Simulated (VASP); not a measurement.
# TaTeSe: single point with PBE+D3(BJ)

The system is TaTeSe, a slab with vacuum.

```
Ta Se Te
1.0
     3.54917    0.00000    0.00000
    -1.77458    3.07367    0.00000
     0.00000    0.00000   24.50044
Ta Se Te
2 2 2
Direct
  0.00000 0.00000 0.26153
  0.66667 0.50000 0.54579
  0.33333 0.66667 0.32652
  0.00000 0.16667 0.61135
  0.66667 0.33333 0.18367
  0.33333 0.83333 0.46828
```

This cell differs from its parent crystal: layers slid over each other, then relaxed in part.

* Program: VASP 6.6.1
* Task: single point
* Functional: PBE
* Dispersion: D3(BJ)
* Potentials or basis: VASP PAW PBE potentials, release 64 (Ta_pv, Se, Te)
* Cutoff: 400 eV
* k mesh: 9 × 9 × 1
* Occupations: gaussian, width 0.1 eV
* Spin: no spin polarisation
* Dipole correction: yes
* Further INCAR settings: ALGO = Normal; EDIFF = 1e-06; NBANDS = 32; NELMDL = -8

```yaml
Largest_force: 0.070 eV/Å
Band_gap_on_the_k_mesh: zero (bands 23 and 24 overlap by 2.00 eV)
Dispersion_energy_per_atom: -0.397 eV
```

Forces in eV/Å, atoms in the order of the input:
```
Ta  -0.002  0.001 -0.006
Ta  -0.007  0.018 -0.006
Se   0.032 -0.056  0.026
Se   0.002 -0.006  0.025
Te  -0.003  0.005 -0.019
Te  -0.022  0.037 -0.020
```

Levels at points of the mesh, in eV from the Fermi level:
```tsv
k point	band 21	band 22	band 23	band 24	band 25	band 26
(0.00, 0.00, 0.00)	0.22	0.24	0.24	0.40	0.65	0.68
```

Wall time 8.5 min on 1 thread of Intel Xeon 8481C (shared host), peak memory 0.43 GiB.

Caveat: the cell differs from its parent crystal (layers slid over each other, then relaxed in part); spin-orbit coupling is left out, which moves the levels of the heavy elements.
